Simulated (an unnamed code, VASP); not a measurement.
# Two plane-wave programs on Hf2NbF

```
Hf Nb F
1.0
    -2.58642    2.58642    2.95998
     2.58642   -2.58642    2.95998
     2.58642    2.58642   -2.95998
Hf Nb F
2 1 1
Direct
  0.50000 0.00000 0.50000
  0.00000 0.50000 0.50000
  0.00000 0.00000 0.00000
  0.50000 0.50000 0.00000
```

Alike in both runs: functional PBE; k mesh 12 × 12 × 12; occupations gaussian, width 0.1 eV; no spin polarisation.

The unnamed code relaxed the structure, and its values are those at the end. VASP's run is a single point on that final structure, the one shown.

```csv
,VASP,unnamed code
version,VASP 6.6.1,unnamed code
potentials or method,"VASP PAW PBE potentials, release 64 (Hf_pv, Nb_sv, F)","scalar-relativistic, plane waves, PAW"
plane-wave cutoff (eV),520,420
valence electrons in the cell,40,72
```

```tsv
	VASP	unnamed code	unnamed code less VASP
gap on the k mesh at the Fermi level (eV)	none	none	-
pressure (GPa)	-0.7	0.0	+0.71
```

A gap of «none» marks a metal or a gap that the smearing closes. VASP's potentials hold 40 valence electrons a cell and the unnamed code's 72, so a difference there can come from the potentials and not from the codes.

Spin-orbit coupling is off throughout.

How long it took:

- unnamed code: 161 s of wall time on 1 thread of an Arm Neoverse V1, started by `dft run input.yaml --threads 1 --pin off --max-ram 2560MiB --backend cpu --events-out ev --progress --plain --runs-dir out`.

Each time is that of a single run on a shared host, so it is rough. The unnamed code's time covers its whole relaxation, of 4 steps. The unnamed code was a development build.
